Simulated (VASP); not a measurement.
# VAs3 (Pm-3n) in VASP: relaxation of cell and atoms with PBE

Aim: the relaxation of cell and atoms of VAs3 with PBE.

Everything below comes from runs of VASP 6.6.1. Logs are shortened: lines on timing, memory, paths and dates and some standing lists are left out, and cuts for length are marked.

**1. The cell of the first run**

Symmetry: Pm-3n, No. 223, cubic system. The conventional cell has a = 5.384 Å, b = 5.384 Å, c = 5.384 Å, α = 90.00°, β = 90.00°, γ = 90.00°. V (site symmetry m-3) has 12 As at 3.01 Å within 4.0 Å. As (site symmetry -4m2) has 10 As at 2.69 to 3.30 Å and 4 V at 3.01 Å within 3.5 Å.

**2. Relaxation of cell and atoms, PBE, collinear spin, ferromagnetic start**

The input, INCAR:

```
ALGO     = Normal         # electronic algorithm
EDIFF    = 1E-7           # SCF threshold, eV
EDIFFG   = -0.04          # ionic threshold
ENCUT    = 500            # plane-wave cutoff, eV
GGA      = PE             # functional
GGA_COMPAT= F            
IBRION   = 2              # ionic algorithm
ISIF     = 3              # what is computed and relaxed
ISMEAR   = 0              # smearing method
ISPIN    = 2              # spin polarisation
LASPH    = T              # aspherical terms in the spheres
LCHARG   = F              # write CHGCAR
LMAXMIX  = 4              # l up to which the mixer works
LORBIT   = 11             # projections on sites
LREAL    = F              # projectors in reciprocal space
LWAVE    = F              # write WAVECAR
MAGMOM   = 1.92 1.92 0 0 0 0 0 0 # initial moments
NELM     = 200            # most SCF steps
NELMIN   = 4            
NSW      = 90             # ionic steps
PREC     = Accurate       # precision mode
SIGMA    = 0.1            # smearing width, eV
```

The input, KPOINTS:

```
k-points
0
Gamma
  4 4 4
```

The input, POSCAR:

```
VAs3
1.0
    5.3840852930      0.0000000000      0.0000000000
    0.0000000000      5.3840852930      0.0000000000
    0.0000000000      0.0000000000      5.3840852930
V As
2 6
Direct
    0.0000000000      0.0000000000      0.0000000000
    0.5000000000      0.5000000000      0.5000000000
    0.0000000000      0.5000000000      0.2500000000
    0.0000000000      0.5000000000      0.7500000000
    0.2500000000      0.0000000000      0.5000000000
    0.7500000000      0.0000000000      0.5000000000
    0.5000000000      0.7500000000      0.0000000000
    0.5000000000      0.2500000000      0.0000000000
```

Potentials or basis: VASP PAW PBE potentials, release 64 (V_sv, As).

Launch:

```sh
> cat potpaw_PBE.64/V_sv/POTCAR potpaw_PBE.64/As/POTCAR > POTCAR
> mpirun -np 1 vasp_std > vasp.out
```

OUTCAR:

```text
EDIFF = 1E-7
   EDIFFG = -0.04
   ENCUT = 500
   GGA = PE
   IBRION = 2
   ISIF = 3
   ISMEAR = 0
   ISPIN = 2
   LASPH = T
   LORBIT = 11
   LREAL = F
   NELM = 200
   NELMIN = 4
   NSW = 90
   PREC = Accurate

 ion  position               nearest neighbor table
   1  0.000  0.000  0.000-
   2  0.500  0.500  0.500-
   3  0.000  0.500  0.250-   4 2.69   4 2.69
   4  0.000  0.500  0.750-   3 2.69   3 2.69
   5  0.250  0.000  0.500-   6 2.69   6 2.69
   6  0.750  0.000  0.500-   5 2.69   5 2.69
   7  0.500  0.750  0.000-   8 2.69   8 2.69
   8  0.500  0.250  0.000-   7 2.69   7 2.69

  LATTYP: Found a simple cubic cell.
 ALAT       =     5.3840852930

  Lattice vectors:

 A1 = (   5.3840852930,   0.0000000000,   0.0000000000)
 A2 = (   0.0000000000,   5.3840852930,   0.0000000000)
 A3 = (   0.0000000000,   0.0000000000,   5.3840852930)

Analysis of symmetry for initial positions (statically):
=====================================================================
 Subroutine PRICEL returns:
 Original cell was already a primitive cell.

 Routine SETGRP: Setting up the symmetry group for a
 simple cubic supercell.

 Subroutine GETGRP returns: Found 48 space group operations
 (whereof 24 operations were pure point group operations)
 out of a pool of 48 trial point group operations.

The static configuration has the point symmetry T_h .
 The point group associated with its full space group is O_h .

Analysis of symmetry for dynamics (positions and initial velocities):
=====================================================================
 Subroutine PRICEL returns:
 Original cell was already a primitive cell.

 Routine SETGRP: Setting up the symmetry group for a
 simple cubic supercell.

 Subroutine GETGRP returns: Found 48 space group operations
 (whereof 24 operations were pure point group operations)
 out of a pool of 48 trial point group operations.

The dynamic configuration has the point symmetry T_h .
 The point group associated with its full space group is O_h .

Analysis of structural, dynamic, and magnetic symmetry:
=====================================================================
 Subroutine PRICEL returns:
 Original cell was already a primitive cell.

 Routine SETGRP: Setting up the symmetry group for a
 simple cubic supercell.

 Subroutine GETGRP returns: Found 48 space group operations
 (whereof 24 operations were pure point group operations)
 out of a pool of 48 trial point group operations.

The overall configuration has the point symmetry T_h .
 The point group associated with its full space group is O_h .

 Subroutine INISYM returns: Found 48 space group operations
 (whereof 24 operations are pure point group operations),
 and found     1 'primitive' translations

----------------------------------------------------------------------------------------

                                     Primitive cell

  volume of cell :     156.0759

  direct lattice vectors                    reciprocal lattice vectors
     5.384085293  0.000000000  0.000000000     0.185732570  0.000000000  0.000000000
     0.000000000  5.384085293  0.000000000     0.000000000  0.185732570  0.000000000
     0.000000000  0.000000000  5.384085293     0.000000000  0.000000000  0.185732570

  length of vectors
     5.384085293  5.384085293  5.384085293     0.185732570  0.185732570  0.185732570

  position of ions in fractional coordinates (direct lattice)
     0.000000000  0.000000000  0.000000000
     0.500000000  0.500000000  0.500000000
     0.000000000  0.500000000  0.250000000
     0.000000000  0.500000000  0.750000000
     0.250000000  0.000000000  0.500000000
     0.750000000  0.000000000  0.500000000
     0.500000000  0.750000000  0.000000000
     0.500000000  0.250000000  0.000000000

  ion indices of the primitive-cell ions
   primitive index   ion index
                 1           1
                 2           2
                 3           3
                 4           4
                 5           5
                 6           6
                 7           7
                 8           8

----------------------------------------------------------------------------------------

 KPOINTS: k-points

Automatic generation of k-mesh.
 Grid dimensions read from file:
 generate k-points for:    4    4    4

 Generating k-lattice:

  Cartesian coordinates                     Fractional coordinates (reciprocal lattice)
     0.046433143  0.000000000  0.000000000     0.250000000  0.000000000  0.000000000
     0.000000000  0.046433143  0.000000000     0.000000000  0.250000000  0.000000000
     0.000000000  0.000000000  0.046433143     0.000000000  0.000000000  0.250000000

  Length of vectors
     0.046433143  0.046433143  0.046433143

  Shift w.r.t. Gamma in fractional coordinates (k-lattice)
     0.000000000  0.000000000  0.000000000

 Subroutine IBZKPT returns following result:
 ===========================================

 Found     10 irreducible k-points:

 Following reciprocal coordinates:
            Coordinates               Weight
  0.000000  0.000000  0.000000      1.000000
  0.250000  0.000000  0.000000      6.000000
  0.500000  0.000000  0.000000      3.000000
  0.250000  0.250000  0.000000     12.000000
  0.500000  0.250000  0.000000     12.000000
  0.500000  0.500000  0.000000      3.000000
  0.250000  0.250000  0.250000      8.000000
  0.500000  0.250000  0.250000     12.000000
  0.500000  0.500000  0.250000      6.000000
  0.500000  0.500000  0.500000      1.000000
   k-points           NKPTS =     10   k-points in BZ     NKDIM =     10   number of bands    NBANDS=     35
   number of dos      NEDOS =    301   number of ions     NIONS =      8
   total plane-waves  NPLWV =  64000
   dimension x,y,z NGX =    40 NGY =   40 NGZ =   40
   dimension x,y,z NGXF=    80 NGYF=   80 NGZF=   80
   ions per type =               2   6
   NGX,Y,Z   is equivalent  to a cutoff of  12.35, 12.35, 12.35 a.u.
   NGXF,Y,Z  is equivalent  to a cutoff of  24.70, 24.70, 24.70 a.u.
 SYSTEM =  unknown system
   PREC   = accura    normal or accurate (medium, high low for compatibility)
   ISTART =      0    job   : 0-new  1-cont  2-samecut
   ICHARG =      2    charge: 1-file 2-atom 10-const
   ISPIN  =      2    spin polarized calculation?
   LNONCOLLINEAR =      F non collinear calculations
   LSORBIT =      F    spin-orbit coupling
   LASPH  =      T    aspherical Exc in radial PAW
   ENCUT  =  500.0 eV  36.75 Ry    6.06 a.u.   9.82  9.82  9.82*2*pi/ulx,y,z
   NELM   =    200;   NELMIN=  4; NELMDL= -5     # of ELM steps
   EDIFF  = 0.1E-06   stopping-criterion for ELM
   LREAL  =      F    real-space projection
   EDIFFG = -.4E-01   stopping-criterion for IOM
   NSW    =     90    number of steps for IOM
   IBRION =      2    ionic relax: 0-MD 1-quasi-New 2-CG
   NFREE  =      1    steps in history (QN), initial steepest desc. (CG)
   ISIF   =      3    stress and relaxation
   ISYM   =      2    0-nonsym 1-usesym 2-fastsym
   POTIM  = 0.5000    time-step for ionic-motion
   TEBEG  =    0.0;   TEEND  =   0.0 temperature during run
   PSTRESS=    0.0 pullay stress
   NELECT =      56.0000    total number of electrons
   NUPDOWN=      -1.0000    fix difference up-down
   EMIN   =  10.00;   EMAX   =-10.00  energy-range for DOS
   EFERMI =   0.00;   METHOD = LEGACY
   ISMEAR =     0;   SIGMA  =   0.10  broadening in eV -4-tet -1-fermi 0-gaus
   EFERMI_NEDOS =   21; number of points for ismear=-14 and -15
   IALGO  =     38    algorithm
   IMIX   =      4    mixing-type and parameters
     AMIX     =   0.40;   BMIX     =  1.00
     AMIX_MAG =   1.60;   BMIX_MAG =  1.00
  volume/ion in A,a.u.               =      19.51       131.66
  Fermi-wavevector in a.u.,A,eV,Ry     =   1.163301  2.198321 18.412357  1.353270
  Thomas-Fermi vector in A             =   2.299853
   LORBIT       =     11    0 simple, 1 ext, 2 COOP (PROOUT), +10 PAW based schemes
   GGA     = PE    functional components
   LHFCALC =     F    Hartree Fock is set to
   AEXX    =    0.0000 exact exchange contribution
   IVDW    =     0    specifies the selected vdW correction
   LEPSILON=     F    determine dielectric tensor
   LRPA    =     F    only Hartree local field effects (RPA)
 conjugate gradient relaxation of ions
 spin polarized calculation
 Gauss-broadening in eV      SIGMA  =   0.10
  energy-cutoff  :      500.00
  volume of cell :      156.08
 maximum number of plane-waves:      3984
 NGX is ok and might be reduce to    40

--------------------------------------- Ionic step        1  -------------------------------------------

 number of electron      55.9999976 magnetization       3.0305850

 Free energy of the ion-electron system (eV)
  ---------------------------------------------------
  ext. energy  EPLUGINS =         0.00000000
  ---------------------------------------------------
  free energy    TOTEN  =       -43.65256188 eV

  energy without entropy =      -43.62582184  energy(sigma->0) =      -43.63919186

------------------------ aborting loop because EDIFF is reached ----------------------------------------

  FORCE on cell =-STRESS in cart. coord.  units (eV):
  Direction    XX          YY          ZZ          XY          YZ          ZX
  --------------------------------------------------------------------------------------
  -------------------------------------------------------------------------------------
  Total       -8.6268905     -8.6268905     -8.6268905     -0.0000000      0.0000000     -0.0000000
  in kB      -88.5582599    -88.5582599    -88.5582599     -0.0000000      0.0000000     -0.0000000
  external PRESSURE =     -88.5582599 kB  Pullay stress =       0.0000000 kB
[... 115 lines left out ...]
  energy  without entropy=      -44.1043106134  energy(sigma->0) =      -44.13181603

--------------------------------------- Ionic step        4  -------------------------------------------

 number of electron      55.9999996 magnetization       0.0000234

 Free energy of the ion-electron system (eV)
  ---------------------------------------------------
  ext. energy  EPLUGINS =         0.00000000
  ---------------------------------------------------
  free energy    TOTEN  =       -44.16621799 eV

  energy without entropy =      -44.11253422  energy(sigma->0) =      -44.13937610

 E-fermi :   7.7776     XC(G=0): -11.3950

 val. band max:        7.7627386209   @ k =   0.5000   0.2500   0.0000
 cond. band min:       7.8103806919   @ k =   0.2500   0.2500   0.2500
 fundamental gap:      0.0476420710
 Fermi energy:         7.7775632160

 spin component 1

 k-point     1 :       0.0000    0.0000    0.0000
  band No.  band energies     occupation
      1     -56.6449      1.00000
      2     -56.6447      1.00000
      3     -30.4947      1.00000
      4     -30.4947      1.00000
      5     -30.4947      1.00000
      6     -30.4921      1.00000
[... 369 lines left out ...]
     34       9.7267      0.00000
     35       9.7267      0.00000
 Fermi energy:         7.7775632160

 spin component 2

 k-point     1 :       0.0000    0.0000    0.0000
  band No.  band energies     occupation
      1     -56.6449      1.00000
      2     -56.6447      1.00000
      3     -30.4947      1.00000
      4     -30.4947      1.00000
      5     -30.4947      1.00000
      6     -30.4921      1.00000
[... 404 lines left out ...]
  FREE ENERGIE OF THE ION-ELECTRON SYSTEM (eV)
  ---------------------------------------------------
  free  energy   TOTEN  =       -44.1662179880 eV

  energy  without entropy=      -44.1125342216  energy(sigma->0) =      -44.13937610

 reached required accuracy - stopping structural energy minimisation

 total charge

# of ion       s       p       d       tot
------------------------------------------
    1        2.183   6.114   3.033  11.330
    2        2.183   6.114   3.033  11.330
    3        1.303   1.340   0.068   2.711
    4        1.303   1.340   0.068   2.711
    5        1.303   1.340   0.068   2.711
    6        1.303   1.340   0.068   2.711
    7        1.303   1.340   0.068   2.711
    8        1.303   1.340   0.068   2.711
--------------------------------------------------
tot         12.186  20.271   6.471  38.928

 magnetization (x)

# of ion       s       p       d       tot
------------------------------------------
    1       -0.000  -0.000   0.000   0.000
    2       -0.000  -0.000   0.000   0.000
    3        0.000  -0.000   0.000  -0.000
    4        0.000  -0.000   0.000  -0.000
    5        0.000  -0.000   0.000  -0.000
    6        0.000  -0.000   0.000  -0.000
    7        0.000  -0.000   0.000  -0.000
    8        0.000  -0.000   0.000  -0.000
--------------------------------------------------
tot          0.000  -0.000   0.000   0.000
```

Run time: 21 min. Hardware: 1 thread of AMD EPYC 7R13, shared host; peak memory 0.33 GiB.

Results:

- Free energy: -44.1662 eV
- Relaxed volume: 16.84 Å³/atom
- Relaxed cell: a = 5.126 Å, b = 5.126 Å, c = 5.126 Å, α = 90.00°, β = 90.00°, γ = 90.00°
- Space group after relaxing (to 0.1 Å): Pm-3n (No. 223)
- Energy gained by relaxing: 64.2 meV/atom
- Ionic steps: 4
- Pressure after relaxing: 0.0 GPa
- Band gap on the k mesh: zero (filled and empty bands overlap)
- Net moment: 0.00 μB per cell
- Valence electrons inside the program's atomic spheres: V 11.33; As 2.71

Step by step:
```tsv
step	energy change (eV)	largest force (eV/Å)	pressure (GPa)	volume (Å³)
1	0.0000	0.0000	-8.86	156.08
2	-0.5067	0.0000	1.33	132.96
3	-0.5068	0.0000	-1.23	136.38
4	-0.5137	0.0000	-0.04	134.71
```

Final structure:
```
V As
1.0
     5.12620    0.00000    0.00000
     0.00000    5.12620    0.00000
     0.00000    0.00000    5.12620
V As
2 6
Cartesian
  5.1262 5.1262 5.1262
  2.5631 2.5631 2.5631
  5.1262 2.5631 1.2815
  5.1262 2.5631 3.8446
  1.2815 0.0000 2.5631
  3.8446 0.0000 2.5631
  2.5631 3.8446 5.1262
  2.5631 1.2815 0.0000
```

Caveat: the moments typed at the start vanished in this run.

The gap in the log of VASP goes by the Fermi energy; the results here count the filled bands.